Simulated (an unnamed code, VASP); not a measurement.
# SnO in VASP and in the unnamed code

```
Sn O
1.0
     1.80731    1.04345    7.91191
    -1.80731    1.04345    7.91191
     0.00000   -2.08690    7.91191
Sn O
2 2
Cartesian
  0.0000 0.0000 21.9805
  0.0000 0.0000 2.1936
  0.0000 0.0000 0.2394
  0.0000 0.0000 18.5474
```

Alike in both runs: functional PBE; k mesh 12 × 12 × 12; occupations gaussian, width 0.1 eV; no spin polarisation.

The unnamed code relaxed the structure, and its values are those at the end. VASP's run is a single point on that final structure, the one shown.

|  | VASP | unnamed code |
| --- | --- | --- |
| version | VASP 6.6.1 | unnamed code |
| potentials or method | VASP PAW PBE potentials, release 64 (Sn_d, O) | scalar-relativistic, plane waves, PAW |
| plane-wave cutoff (eV) | 520 | 420 |
| valence electrons in the cell | 40 | 40 |

The unnamed code gave:

- gap on the k mesh at the Fermi level (eV): none
- pressure (GPa): 0.0
- rms of the force components (eV/Å): 0.002

Problem. Estimate VASP's values.

Solution. gap on the k mesh at the Fermi level (eV): none; pressure (GPa): 0.2; rms of the force components (eV/Å): 0.019.

A gap of «none» marks a metal or a gap that the smearing closes.

Cost of the runs:

- unnamed code: 46 s of wall time on 1 thread of an Intel Xeon 6975P-C (Granite Rapids), started by `dft run input.yaml --threads 1 --pin off --max-ram 2560MiB --backend cpu --events-out ev --progress --plain --runs-dir out`.

Each time is that of a single run on a host shared with other jobs, which can slow it. The unnamed code's time covers its whole relaxation, of 2 steps. The unnamed code was a development build.
